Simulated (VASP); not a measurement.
# HfB3 (Fm-3m) in VASP: notebook

Runs on HfB3. Level: PBE. Tasks: relaxation of cell and atoms, single point.

Everything below comes from runs of VASP 6.6.1. Logs are shortened: lines on timing, memory, paths and dates and some standing lists are left out, and cuts for length are marked.

**1. The cell of the first run**

Symmetry: Fm-3m, No. 225, cubic system. The conventional cell has a = 5.491 Å, b = 5.491 Å, c = 5.491 Å, α = 90.00°, β = 90.00°, γ = 90.00°. Within 3.1 Å of Hf (site symmetry m-3m) lie 14 B at 2.38 to 2.75 Å. B (site symmetry -43m) has 4 Hf at 2.38 Å and 10 B at 2.38 to 2.75 Å within 3.1 Å. B (site symmetry m-3m) has 8 B at 2.38 Å and 6 Hf at 2.75 Å within 3.1 Å.

The cell was generated, and may not be a known phase.

**2. Relaxation of cell and atoms, PBE**

INCAR reads:

```
SYSTEM = HfB3
ALGO     = Normal         ! electronic algorithm
EDIFF    = 1E-7           ! SCF threshold, eV
EDIFFG   = -0.01          ! ionic threshold
ENCUT    = 500            ! plane-wave cutoff, eV
GGA      = PE             ! functional
GGA_COMPAT= .FALSE.      
IBRION   = 2              ! ionic algorithm
ISIF     = 3              ! what is computed and relaxed
ISMEAR   = 0              ! smearing method
LASPH    = .TRUE.         ! aspherical terms in the spheres
LCHARG   = .FALSE.        ! write CHGCAR
LREAL    = .FALSE.        ! projectors in reciprocal space
LWAVE    = .FALSE.        ! write WAVECAR
NELM     = 120            ! most SCF steps
NELMIN   = 4            
NSW      = 100            ! ionic steps
PREC     = Accurate       ! precision mode
SIGMA    = 0.1            ! smearing width, eV
```

KPOINTS reads:

```
k-points
0
G
  14 14 14
  0 0 0
```

POSCAR reads:

```
HfB3
1.0
    0.0000000000      2.7453930636      2.7453930636
    2.7453930636      0.0000000000      2.7453930636
    2.7453930636      2.7453930636      0.0000000000
Hf B
1 3
Direct
    0.5000000000      0.5000000000      0.5000000000
    0.2500000000      0.2500000000      0.2500000000
    0.7500000000      0.7500000000      0.7500000000
    0.0000000000      0.0000000000      0.0000000000
```

Potentials or basis: VASP PAW PBE potentials, release 64 (Hf_pv, B).

The run is started by

```console
cat potpaw_PBE.64/Hf_pv/POTCAR potpaw_PBE.64/B/POTCAR > POTCAR
mpirun -np 1 vasp_std > vasp.out
```

OUTCAR:

```text
SYSTEM = HfB3
   EDIFF = 1E-7
   EDIFFG = -0.01
   ENCUT = 500
   GGA = PE
   IBRION = 2
   ISIF = 3
   ISMEAR = 0
   LASPH = .TRUE.
   LREAL = .FALSE.
   NELM = 120
   NELMIN = 4
   NSW = 100
   PREC = Accurate

 ion  position               nearest neighbor table
   1  0.500  0.500  0.500-   2 2.38   2 2.38   2 2.38   2 2.38   3 2.38   3 2.38   3 2.38   3 2.38
                             4 2.75   4 2.75   4 2.75   4 2.75   4 2.75   4 2.75
   2  0.250  0.250  0.250-   1 2.38   1 2.38   1 2.38   1 2.38
   3  0.750  0.750  0.750-   1 2.38   1 2.38   1 2.38   1 2.38
   4  0.000  0.000  0.000-   1 2.75   1 2.75   1 2.75   1 2.75   1 2.75   1 2.75

  LATTYP: Found a face centered cubic cell.
 ALAT       =     5.4907861272

  Lattice vectors:

 A1 = (   0.0000000000,   2.7453930636,   2.7453930636)
 A2 = (   2.7453930636,   0.0000000000,   2.7453930636)
 A3 = (   2.7453930636,   2.7453930636,   0.0000000000)

Analysis of symmetry for initial positions (statically):
=====================================================================
 Subroutine PRICEL returns:
 Original cell was already a primitive cell.

 Routine SETGRP: Setting up the symmetry group for a
 face centered cubic supercell.

 Subroutine GETGRP returns: Found 48 space group operations
 (whereof 48 operations were pure point group operations)
 out of a pool of 48 trial point group operations.

The static configuration has the point symmetry O_h .

Analysis of symmetry for dynamics (positions and initial velocities):
=====================================================================
 Subroutine PRICEL returns:
 Original cell was already a primitive cell.

 Routine SETGRP: Setting up the symmetry group for a
 face centered cubic supercell.

 Subroutine GETGRP returns: Found 48 space group operations
 (whereof 48 operations were pure point group operations)
 out of a pool of 48 trial point group operations.

The dynamic configuration has the point symmetry O_h .

 Subroutine INISYM returns: Found 48 space group operations
 (whereof 48 operations are pure point group operations),
 and found     1 'primitive' translations

----------------------------------------------------------------------------------------

                                     Primitive cell

  volume of cell :      41.3851

  direct lattice vectors                    reciprocal lattice vectors
     0.000000000  2.745393064  2.745393064    -0.182123284  0.182123284  0.182123284
[... 105 lines left out ...]
   ISMEAR =     0;   SIGMA  =   0.10  broadening in eV -4-tet -1-fermi 0-gaus
   EFERMI_NEDOS =   21; number of points for ismear=-14 and -15
   IALGO  =     38    algorithm
   IMIX   =      4    mixing-type and parameters
     AMIX     =   0.40;   BMIX     =  1.00
     AMIX_MAG =   1.60;   BMIX_MAG =  1.00
  volume/ion in A,a.u.               =      10.35        69.82
  Fermi-wavevector in a.u.,A,eV,Ry     =   1.262927  2.386586 21.701075  1.594984
  Thomas-Fermi vector in A             =   2.396310
   LORBIT       =      0    0 simple, 1 ext, 2 COOP (PROOUT), +10 PAW based schemes
   GGA     = PE    functional components
   LHFCALC =     F    Hartree Fock is set to
   AEXX    =    0.0000 exact exchange contribution
   IVDW    =     0    specifies the selected vdW correction
   LEPSILON=     F    determine dielectric tensor
   LRPA    =     F    only Hartree local field effects (RPA)
 conjugate gradient relaxation of ions
 non-spin polarized calculation
 Gauss-broadening in eV      SIGMA  =   0.10
  energy-cutoff  :      500.00
  volume of cell :       41.39
 maximum number of plane-waves:      1067
   NGX = 15   NGY = 15   NGZ = 15

--------------------------------------- Ionic step        1  -------------------------------------------

 number of electron      18.9999997 magnetization

 Free energy of the ion-electron system (eV)
  ---------------------------------------------------
  ext. energy  EPLUGINS =         0.00000000
  ---------------------------------------------------
  free energy    TOTEN  =       -25.48721437 eV

  energy without entropy =      -25.48009020  energy(sigma->0) =      -25.48365229

------------------------ aborting loop because EDIFF is reached ----------------------------------------

  FORCE on cell =-STRESS in cart. coord.  units (eV):
  Direction    XX          YY          ZZ          XY          YZ          ZX
  --------------------------------------------------------------------------------------
  -------------------------------------------------------------------------------------
  Total       -0.5872673     -0.5872673     -0.5872673      0.0000000      0.0000000     -0.0000000
  in kB      -22.7354124    -22.7354124    -22.7354124      0.0000000      0.0000000     -0.0000000
  external PRESSURE =     -22.7354124 kB  Pullay stress =       0.0000000 kB
[... 63 lines left out ...]
--------------------------------------- Ionic step        3  -------------------------------------------

 number of electron      18.9999998 magnetization

 Free energy of the ion-electron system (eV)
  ---------------------------------------------------
  ext. energy  EPLUGINS =         0.00000000
  ---------------------------------------------------
  free energy    TOTEN  =       -25.49150078 eV

  energy without entropy =      -25.48415864  energy(sigma->0) =      -25.48782971

 E-fermi :   7.0611     XC(G=0): -12.1197

 val. band max:        7.0449914151   @ k =  -0.4286   0.2857   0.0000
 cond. band min:       7.0791323386   @ k =   0.3571   0.2143   0.0000
 fundamental gap:      0.0341409235
 Fermi energy:         7.0610601283

 k-point     1 :       0.0000    0.0000    0.0000
  band No.  band energies     occupation
      1     -23.7158      2.00000
      2     -23.7158      2.00000
      3     -23.7158      2.00000
      4      -6.3625      2.00000
      5       2.3520      2.00000
      6       2.3520      2.00000
      7       2.3520      2.00000
      8       5.0100      2.00000
      9       5.8313      2.00000
     10       5.8313      2.00000
     11       5.8313      2.00000
     12       7.7173      0.00000
     13       7.7173      0.00000
[... 354 lines left out ...]
  band No.  band energies     occupation
      1     -23.8045      2.00000
      2     -23.7415      2.00000
      3     -23.7390      2.00000
      4      -5.1632      2.00000
      5       0.2471      2.00000
      6       1.7475      2.00000
      7       2.1129      2.00000
      8       3.2382      2.00000
      9       6.2114      2.00000
     10       6.8255      1.99913
     11       8.2913      0.00000
     12       8.6143      0.00000
     13       9.4999      0.00000

 [... further k-points ...]
[... 5 lines left out ...]
  --------------------------------------------------------------------------------------
  -------------------------------------------------------------------------------------
  Total        0.0016108      0.0016108      0.0016108      0.0000000      0.0000000     -0.0000000
  in kB        0.0632710      0.0632710      0.0632710      0.0000000      0.0000000     -0.0000000
  external PRESSURE =       0.0632710 kB  Pullay stress =       0.0000000 kB
[... 19 lines left out ...]
  FREE ENERGIE OF THE ION-ELECTRON SYSTEM (eV)
  ---------------------------------------------------
  free  energy   TOTEN  =       -25.4915007832 eV

  energy  without entropy=      -25.4841586396  energy(sigma->0) =      -25.48782971

 reached required accuracy - stopping structural energy minimisation
```

Wall time 86 s (1 thread of Intel Xeon 8481C, shared host); peak memory 0.2 GiB.

Results:

```yaml
Free_energy: -25.4915 eV
Relaxed_volume: 10.20 Å³/atom
Relaxed_cell: a = 3.864 Å, b = 3.864 Å, c = 3.864 Å, α = 60.00°, β = 60.00°, γ = 60.00°
Space_group_after_relaxing_to_0.1_Å: Fm-3m (No. 225)
Energy_gained_by_relaxing: 1.1 meV/atom
Ionic_steps: 3
Pressure_after_relaxing: 0.0 GPa
Band_gap_on_the_k_mesh: zero (an odd number of electrons rules out a gap without spin polarisation)
```

Step by step:
| step | energy change (eV) | largest force (eV/Å) | pressure (GPa) | volume (Å³) |
| --- | --- | --- | --- | --- |
| 1 | 0.0000 | 0.0000 | -2.27 | 41.39 |
| 2 | -0.0033 | 0.0000 | 1.12 | 40.51 |
| 3 | -0.0043 | 0.0000 | 0.01 | 40.79 |

Final structure:
```
Hf B
1.0
     0.00000    2.73214    2.73214
     2.73214    0.00000    2.73214
     2.73214    2.73214    0.00000
Hf B
1 3
Direct
  0.50000 0.50000 0.50000
  0.25000 0.25000 0.25000
  0.75000 0.75000 0.75000
  0.00000 0.00000 0.00000
```

Caveat: spin-orbit coupling is left out, which moves the levels of the heavy elements; an odd number of electrons without spin polarisation forces a metal; a magnetic or distorted state may lie lower.

**3. Single point, PBE**

This run uses another cell than the first one, of 10.22 Å³/atom.

INCAR reads:

```
  PREC = Accurate
  ENCUT = 500
  EDIFF = 1E-6
  ISMEAR = 0
  SIGMA = 0.1
  LREAL = False
  LASPH = True
  NELM = 120
  ALGO = Normal
  ISIF = 2
  LWAVE = False
  LCHARG = False
  GGA = PE
  NBANDS = 18
  GGA_COMPAT = False
```

KPOINTS reads:

```
Automatic mesh
0
Gamma
  14 14 14
```

POSCAR reads:

```
HfB3
1.0
    0.0000000000      2.7339548185      2.7339548185
    2.7339548185      0.0000000000      2.7339548185
    2.7339548185      2.7339548185      0.0000000000
Hf B
1 3
Direct
    0.5000000000      0.5000000000      0.5000000000
    0.2500000000      0.2500000000      0.2500000000
    0.7500000000      0.7500000000      0.7500000000
    0.0000000000      0.0000000000      0.0000000000
```

Potentials or basis: VASP PAW PBE potentials, release 64 (Hf_pv, B).

The run is started by

```console
cat potpaw_PBE.64/Hf_pv/POTCAR potpaw_PBE.64/B/POTCAR > POTCAR
mpirun -np 1 vasp_std > vasp.out
```

Run time: 71 s. Hardware: 1 thread of Intel Xeon (Emerald Rapids), shared host; peak memory 0.21 GiB.

Results (log left out):

```yaml
Free_energy: -25.4912 eV
Pressure: -0.3 GPa
Band_gap_on_the_k_mesh: zero (an odd number of electrons rules out a gap without spin polarisation)
```

Levels at points of the mesh, in eV from the Fermi level:
```
           k point  band 8  band 9  band 10  band 11  band 12  band 13
(0.00, 0.00, 0.00)   -2.06   -1.22    -1.22    -1.22     0.66     0.66
(0.50, 0.00, 0.00)   -2.43   -0.97    -0.16    -0.16     0.62     0.62
(0.50, 0.50, 0.00)   -4.62   -0.94     0.23     0.23     2.33     4.69
```

Caveat: spin-orbit coupling is left out, which moves the levels of the heavy elements; an odd number of electrons without spin polarisation forces a metal; a magnetic or distorted state may lie lower.

The gap in the log of VASP goes by the Fermi energy; the results here count the filled bands.